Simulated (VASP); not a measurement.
# Bi (Im-3m) in VASP: notebook

Aim: see how the results for Bi move with the level of theory and the settings. Levels: PBE, PBE+D3(BJ). Tasks: single point.

Program: VASP 6.6.1. These are calculated values, not measurements. Logs are shortened: lines on timing, memory, paths and dates and some standing lists are left out, and cuts for length are marked.

### Step 1. The cell of the first run

Symmetry: Im-3m, No. 229, cubic system. The conventional cell has a = 3.932 Å, b = 3.932 Å, c = 3.932 Å, α = 90.00°, β = 90.00°, γ = 90.00°. Within 4.5 Å of Bi (site symmetry m-3m) lie 14 Bi at 3.41 to 3.93 Å.

This isn't the form of Bi at room conditions, which is rhombohedral.

### Step 2. Single point, PBE (30.40 Å³/atom)

INCAR reads:

```
PREC = Accurate
ENCUT = 520
EDIFF = 1E-7
ISMEAR = -1
SIGMA = 0.08
LREAL = F
LASPH = T
NELM = 100
ALGO = Normal
ISIF = 2
LWAVE = F
LCHARG = F
GGA = PE
NBANDS = 14
```

KPOINTS reads:

```
Automatic mesh
0
Gamma
  13 13 13
```

POSCAR reads:

```
Bi
1.0
   -1.9660165342      1.9660165342      1.9660165342
    1.9660165342     -1.9660165342      1.9660165342
    1.9660165342      1.9660165342     -1.9660165342
Bi
1
Direct
    0.0000000000      0.0000000000      0.0000000000
```

Potentials or basis: VASP PAW PBE potentials, release 64 (Bi_d).

Launch:

```sh
cat potpaw_PBE.64/Bi_d/POTCAR > POTCAR
mpirun -np 1 vasp_std > vasp.out
```

OUTCAR:

```text
PREC = Accurate
   ENCUT = 520
   EDIFF = 1E-7
   ISMEAR = -1
   LREAL = F
   LASPH = T
   NELM = 100
   ISIF = 2
   GGA = PE

 ion  position               nearest neighbor table
   1  0.000  0.000  0.000-

  LATTYP: Found a body centered cubic cell.
 ALAT       =     3.9320330684

  Lattice vectors:

 A1 = (  -1.9660165342,   1.9660165342,   1.9660165342)
 A2 = (   1.9660165342,  -1.9660165342,   1.9660165342)
 A3 = (   1.9660165342,   1.9660165342,  -1.9660165342)

Analysis of symmetry for initial positions (statically):
=====================================================================
 Subroutine PRICEL returns:
 Original cell was already a primitive cell.

 Routine SETGRP: Setting up the symmetry group for a
 body centered cubic supercell.

 Subroutine GETGRP returns: Found 48 space group operations
 (whereof 48 operations were pure point group operations)
 out of a pool of 48 trial point group operations.

The static configuration has the point symmetry O_h .

Analysis of symmetry for dynamics (positions and initial velocities):
=====================================================================
 Subroutine PRICEL returns:
 Original cell was already a primitive cell.

 Routine SETGRP: Setting up the symmetry group for a
 body centered cubic supercell.

 Subroutine GETGRP returns: Found 48 space group operations
 (whereof 48 operations were pure point group operations)
 out of a pool of 48 trial point group operations.

The dynamic configuration has the point symmetry O_h .

 Subroutine INISYM returns: Found 48 space group operations
 (whereof 48 operations are pure point group operations),
 and found     1 'primitive' translations

----------------------------------------------------------------------------------------

                                     Primitive cell

  volume of cell :      30.3964

  direct lattice vectors                    reciprocal lattice vectors
    -1.966016534  1.966016534  1.966016534     0.000000000  0.254321361  0.254321361
     1.966016534 -1.966016534  1.966016534     0.254321361  0.000000000  0.254321361
     1.966016534  1.966016534 -1.966016534     0.254321361  0.254321361  0.000000000

  length of vectors
     3.405240526  3.405240526  3.405240526     0.359664717  0.359664717  0.359664717

  position of ions in fractional coordinates (direct lattice)
     0.000000000  0.000000000  0.000000000

  ion indices of the primitive-cell ions
   primitive index   ion index
                 1           1

----------------------------------------------------------------------------------------

 KPOINTS: Automatic mesh

Automatic generation of k-mesh.
 Grid dimensions read from file:
 generate k-points for:   13   13   13

 Generating k-lattice:

  Cartesian coordinates                     Fractional coordinates (reciprocal lattice)
     0.000000000  0.019563182  0.019563182     0.076923077  0.000000000  0.000000000
     0.019563182  0.000000000  0.019563182     0.000000000  0.076923077  0.000000000
     0.019563182  0.019563182  0.000000000     0.000000000  0.000000000  0.076923077

  Length of vectors
     0.027666517  0.027666517  0.027666517

  Shift w.r.t. Gamma in fractional coordinates (k-lattice)
     0.000000000  0.000000000  0.000000000

 Subroutine IBZKPT returns following result:
 ===========================================

 Found     84 irreducible k-points:

 Following reciprocal coordinates:
            Coordinates               Weight
  0.000000  0.000000  0.000000      1.000000
  0.076923  0.000000  0.000000     12.000000
  0.153846  0.000000  0.000000     12.000000
  0.230769  0.000000  0.000000     12.000000
  0.307692  0.000000  0.000000     12.000000
  0.384615  0.000000  0.000000     12.000000
[... 16 lines left out ...]
  0.153846  0.076923  0.076923     24.000000
  0.230769  0.076923  0.076923     24.000000
 [... further k-points ...]
   k-points           NKPTS =     84   k-points in BZ     NKDIM =     84   number of bands    NBANDS=     14
   number of dos      NEDOS =    301   number of ions     NIONS =      1
   total plane-waves  NPLWV =  21952
   dimension x,y,z NGX =    28 NGY =   28 NGZ =   28
   dimension x,y,z NGXF=    56 NGYF=   56 NGZF=   56
   ions per type =               1
   NGX,Y,Z   is equivalent  to a cutoff of  13.67, 13.67, 13.67 a.u.
   NGXF,Y,Z  is equivalent  to a cutoff of  27.34, 27.34, 27.34 a.u.
 SYSTEM =  unknown system
   PREC   = accura    normal or accurate (medium, high low for compatibility)
   ISTART =      0    job   : 0-new  1-cont  2-samecut
   ICHARG =      2    charge: 1-file 2-atom 10-const
   ISPIN  =      1    spin polarized calculation?
   LNONCOLLINEAR =      F non collinear calculations
   LSORBIT =      F    spin-orbit coupling
   LASPH  =      T    aspherical Exc in radial PAW
   ENCUT  =  520.0 eV  38.22 Ry    6.18 a.u.   6.33  6.33  6.33*2*pi/ulx,y,z
   NELM   =    100;   NELMIN=  2; NELMDL= -5     # of ELM steps
   EDIFF  = 0.1E-06   stopping-criterion for ELM
   LREAL  =      F    real-space projection
   EDIFFG = 0.1E-05   stopping-criterion for IOM
   NSW    =      0    number of steps for IOM
   IBRION =     -1    ionic relax: 0-MD 1-quasi-New 2-CG
   NFREE  =      0    steps in history (QN), initial steepest desc. (CG)
   ISIF   =      2    stress and relaxation
   ISYM   =      2    0-nonsym 1-usesym 2-fastsym
   POTIM  = 0.5000    time-step for ionic-motion
   TEBEG  =    0.0;   TEEND  =   0.0 temperature during run
   PSTRESS=    0.0 pullay stress
   NELECT =      15.0000    total number of electrons
   NUPDOWN=      -1.0000    fix difference up-down
   EMIN   =  10.00;   EMAX   =-10.00  energy-range for DOS
   EFERMI =   0.00;   METHOD = LEGACY
   ISMEAR =    -1;   SIGMA  =   0.08  broadening in eV -4-tet -1-fermi 0-gaus
   EFERMI_NEDOS =   21; number of points for ismear=-14 and -15
   IALGO  =     38    algorithm
   IMIX   =      4    mixing-type and parameters
     AMIX     =   0.40;   BMIX     =  1.00
     AMIX_MAG =   1.60;   BMIX_MAG =  1.00
  volume/ion in A,a.u.               =      30.40       205.12
  Fermi-wavevector in a.u.,A,eV,Ry     =   1.293694  2.444726 22.771296  1.673643
  Thomas-Fermi vector in A             =   2.425323
   LORBIT       =      0    0 simple, 1 ext, 2 COOP (PROOUT), +10 PAW based schemes
   GGA     = PE    functional components
   LHFCALC =     F    Hartree Fock is set to
   AEXX    =    0.0000 exact exchange contribution
   IVDW    =     0    specifies the selected vdW correction
   LEPSILON=     F    determine dielectric tensor
   LRPA    =     F    only Hartree local field effects (RPA)
 non-spin polarized calculation
  energy-cutoff  :      520.00
  volume of cell :       30.40
 maximum number of plane-waves:       836
 NGX is ok and might be reduce to    28
   NGX = 13   NGY = 13   NGZ = 13

 number of electron      14.9999995 magnetization

 Free energy of the ion-electron system (eV)
  ---------------------------------------------------
  ext. energy  EPLUGINS =         0.00000000
  ---------------------------------------------------
  free energy    TOTEN  =        -3.75654518 eV

  energy without entropy =       -3.74184051  energy(sigma->0) =       -3.74919284

 E-fermi :   8.1776     XC(G=0): -10.4046

 val. band max:        8.0635411719   @ k =  -0.2308   0.2308   0.1538
 cond. band min:       8.1935289121   @ k =  -0.3077   0.3846   0.1538
 fundamental gap:      0.1299877402
 Fermi energy:         8.1776445453

 k-point     1 :       0.0000    0.0000    0.0000
  band No.  band energies     occupation
      1     -14.8381      2.00000
      2     -14.8381      2.00000
      3     -14.8381      2.00000
      4     -14.6990      2.00000
      5     -14.6990      2.00000
      6      -5.4689      2.00000
      7      13.5086      0.00000
      8      13.5086      0.00000
      9      13.5086      0.00000
     10      17.6522      0.00000
     11      18.6963      0.00000
     12      18.6963      0.00000
     13      18.6963      0.00000
     14      20.0470      0.00000

 k-point     2 :       0.0769    0.0000    0.0000
  band No.  band energies     occupation
      1     -14.8406      2.00000
      2     -14.8339      2.00000
      3     -14.8254      2.00000
      4     -14.7019      2.00000
      5     -14.6995      2.00000
      6      -5.3578      2.00000
      7      12.3571      0.00000
      8      13.1619      0.00000
      9      13.4035      0.00000
     10      17.6308      0.00000
     11      18.1634      0.00000
     12      18.5332      0.00000
     13      18.5955      0.00000
     14      20.5296      0.00000

 k-point     3 :       0.1538    0.0000    0.0000
  band No.  band energies     occupation
      1     -14.8475      2.00000
      2     -14.8233      2.00000
      3     -14.7899      2.00000
      4     -14.7092      2.00000
      5     -14.7008      2.00000
      6      -5.0273      2.00000
      7      10.2237      0.00000
      8      12.3687      0.00000
      9      13.1051      0.00000
     10      16.4643      0.00000
     11      17.4176      0.00000
     12      18.4379      0.00000
     13      19.7231      0.00000
     14      21.7236      0.00000
[... 324 lines left out ...]
 k-point    23 :       0.1538    0.0769    0.0769
  band No.  band energies     occupation
      1     -14.8485      2.00000
      2     -14.8268      2.00000
      3     -14.7201      2.00000
      4     -14.7122      2.00000
      5     -14.7058      2.00000
      6      -4.2824      2.00000
      7       7.6320      1.99782
      8      10.6871      0.00000
      9      11.4474      0.00000
     10      17.2373      0.00000
     11      17.7468      0.00000
     12      19.4580      0.00000
     13      20.0323      0.00000
     14      21.4877      0.00000

 k-point    24 :       0.2308    0.0769    0.0769
  band No.  band energies     occupation
      1     -14.8578      2.00000
      2     -14.8130      2.00000
      3     -14.7161      2.00000
      4     -14.7059      2.00000
      5     -14.6791      2.00000
      6      -3.5913      2.00000
      7       5.9079      2.00000
      8       9.6095      0.00000
      9      10.9262      0.00000
     10      16.7471      0.00000
     11      17.8174      0.00000
     12      19.7150      0.00000
     13      20.9332      0.00000
     14      22.9892      0.00000

 [... further k-points ...]

------------------------ aborting loop because EDIFF is reached ----------------------------------------

  FORCE on cell =-STRESS in cart. coord.  units (eV):
  Direction    XX          YY          ZZ          XY          YZ          ZX
  --------------------------------------------------------------------------------------
  -------------------------------------------------------------------------------------
  Total        0.4431000      0.4431000      0.4431000      0.0000000      0.0000000      0.0000000
  in kB       23.3555893     23.3555893     23.3555893      0.0000000      0.0000000      0.0000000
  external PRESSURE =      23.3555893 kB  Pullay stress =       0.0000000 kB

 VOLUME and BASIS-vectors are now :
 -----------------------------------------------------------------------------
  energy-cutoff  :      520.00
  volume of cell :       30.40
      direct lattice vectors                 reciprocal lattice vectors
    -1.966016534  1.966016534  1.966016534     0.000000000  0.254321361  0.254321361
     1.966016534 -1.966016534  1.966016534     0.254321361  0.000000000  0.254321361
     1.966016534  1.966016534 -1.966016534     0.254321361  0.254321361  0.000000000

 POSITION                                       TOTAL-FORCE (eV/Angst)
 -----------------------------------------------------------------------------------
      0.00000      0.00000      0.00000         0.000000     -0.000000      0.000000
 -----------------------------------------------------------------------------------
    total drift:                               -0.000000     -0.000000     -0.000000

  FREE ENERGIE OF THE ION-ELECTRON SYSTEM (eV)
  ---------------------------------------------------
  free  energy   TOTEN  =        -3.7565451777 eV

  energy  without entropy=       -3.7418405076  energy(sigma->0) =       -3.74919284
```

It took 14 s on 1 thread of Intel Xeon 6975P-C (Granite Rapids), shared host; peak memory 0.17 GiB.

Results:

| Quantity | Value |
| --- | --- |
| Free energy | -3.7565 eV |
| Pressure | 2.3 GPa |
| Band gap on the k mesh | zero (an odd number of electrons rules out a gap without spin polarisation) |

Caveat: spin-orbit coupling is left out, which moves the levels of the heavy elements.

### Step 3. Single point, PBE+D3(BJ)

This run uses another cell than the first one, of 30.23 Å³/atom.

INCAR reads:

```
ALGO = Normal
EDIFF = 1E-7
ENCUT = 520
GGA = PE
ISIF = 2
ISMEAR = -1
IVDW = 12
LASPH = True
LCHARG = False
LREAL = False
LWAVE = False
NBANDS = 14
NELM = 100
PREC = Accurate
SIGMA = 0.08
```

KPOINTS reads:

```
k-points
0
Gamma
  13 13 13
```

POSCAR reads:

```
Bi
1.0
   -1.9624475854      1.9624475854      1.9624475854
    1.9624475854     -1.9624475854      1.9624475854
    1.9624475854      1.9624475854     -1.9624475854
Bi
1
Direct
    0.0000000000      0.0000000000      0.0000000000
```

Potentials or basis: VASP PAW PBE potentials, release 64 (Bi_d).

Launch:

```sh
cat potpaw_PBE.64/Bi_d/POTCAR > POTCAR
mpirun -np 1 vasp_std > vasp.out
```

OUTCAR:

```text
EDIFF = 1E-7
   ENCUT = 520
   GGA = PE
   ISIF = 2
   ISMEAR = -1
   IVDW = 12
   LASPH = True
   LREAL = False
   NELM = 100
   PREC = Accurate
 IVDW          = 12

 ion  position               nearest neighbor table
   1  0.000  0.000  0.000-

  LATTYP: Found a body centered cubic cell.
 ALAT       =     3.9248951708

  Lattice vectors:

 A1 = (  -1.9624475854,   1.9624475854,   1.9624475854)
 A2 = (   1.9624475854,  -1.9624475854,   1.9624475854)
[... 587 lines left out ...]
     14      23.1054      0.00000

 [... further k-points ...]

------------------------ aborting loop because EDIFF is reached ----------------------------------------

 Edisp (eV)   -0.52133

 E8    (eV) :    -0.2562

  FORCE on cell =-STRESS in cart. coord.  units (eV):
  Direction    XX          YY          ZZ          XY          YZ          ZX
  --------------------------------------------------------------------------------------
  -------------------------------------------------------------------------------------
  Total      -0.01112    -0.01112    -0.01112     0.00000     0.00000     0.00000
  in kB      -0.58910    -0.58910    -0.58910     0.00000     0.00000     0.00000
  external pressure =       -0.59 kB  Pullay stress =        0.00 kB

 VOLUME and BASIS-vectors are now :
 -----------------------------------------------------------------------------
  energy-cutoff  :      520.00
  volume of cell :       30.23
      direct lattice vectors                 reciprocal lattice vectors
    -1.962447585  1.962447585  1.962447585     0.000000000  0.254783875  0.254783875
     1.962447585 -1.962447585  1.962447585     0.254783875  0.000000000  0.254783875
     1.962447585  1.962447585 -1.962447585     0.254783875  0.254783875  0.000000000

 POSITION                                       TOTAL-FORCE (eV/Angst)
 -----------------------------------------------------------------------------------
      0.00000      0.00000      0.00000        -0.000000     -0.000000      0.000000
 -----------------------------------------------------------------------------------
    total drift:                               -0.000000     -0.000000     -0.000000

  FREE ENERGIE OF THE ION-ELECTRON SYSTEM (eV)
  ---------------------------------------------------
  free  energy   TOTEN  =        -4.2752067228 eV

  energy  without entropy=       -4.2603320907  energy(sigma->0) =       -4.26776941
```

OSZICAR:

```text
N       E                     dE             d eps       ncg     rms          rms(c)
DAV:   1     0.115672530911E+03    0.11567E+03   -0.76802E+03  2376   0.125E+03
DAV:   2     0.289653853511E+01   -0.11278E+03   -0.10918E+03  2550   0.346E+02
DAV:   3    -0.360371381045E+01   -0.65003E+01   -0.64757E+01  2994   0.790E+01
DAV:   4    -0.375149839684E+01   -0.14778E+00   -0.14775E+00  2968   0.126E+01
DAV:   5    -0.375733666032E+01   -0.58383E-02   -0.58381E-02  3436   0.230E+00    0.451E-01
DAV:   6    -0.375416167941E+01    0.31750E-02   -0.70305E-03  3156   0.116E+00    0.268E-01
DAV:   7    -0.375380504237E+01    0.35664E-03   -0.43863E-03  3150   0.921E-01    0.794E-02
DAV:   8    -0.375387706285E+01   -0.72020E-04   -0.46259E-04  3036   0.304E-01    0.834E-03
DAV:   9    -0.375387586012E+01    0.12027E-05   -0.98352E-06  3496   0.401E-02    0.408E-03
DAV:  10    -0.375387511162E+01    0.74850E-06   -0.87776E-07  3010   0.808E-03    0.550E-04
DAV:  11    -0.375387515883E+01   -0.47207E-07   -0.55223E-08  2322   0.363E-03
   1 F= -.42752067E+01 E0= -.42677694E+01  d E =-.148746E-01
```

stdout:

```text
POSCAR found type information on POSCAR Bi
 POSCAR found :  1 types and       1 ions
 scaLAPACK will be used
 LDA part: xc-table for (Slater+PW92), standard interpolation
 POSCAR, INCAR and KPOINTS ok, starting setup
 FFT: planning ... GRIDC
 FFT: planning ... GRID_SOFT
 FFT: planning ... GRID
 WAVECAR not read
 entering main loop
```

Run time: 14 s. Hardware: 1 thread of Intel Xeon 6975P-C (Granite Rapids), shared host; peak memory 0.18 GiB.

What came out:

| Property | Result |
| --- | --- |
| Free energy | -4.2752 eV |
| Pressure | -0.1 GPa |
| Band gap on the k mesh | zero (an odd number of electrons rules out a gap without spin polarisation) |
| Dispersion energy per atom | -0.521 eV |

Caveat: spin-orbit coupling is left out, which moves the levels of the heavy elements.

[end of part 1 of 2]
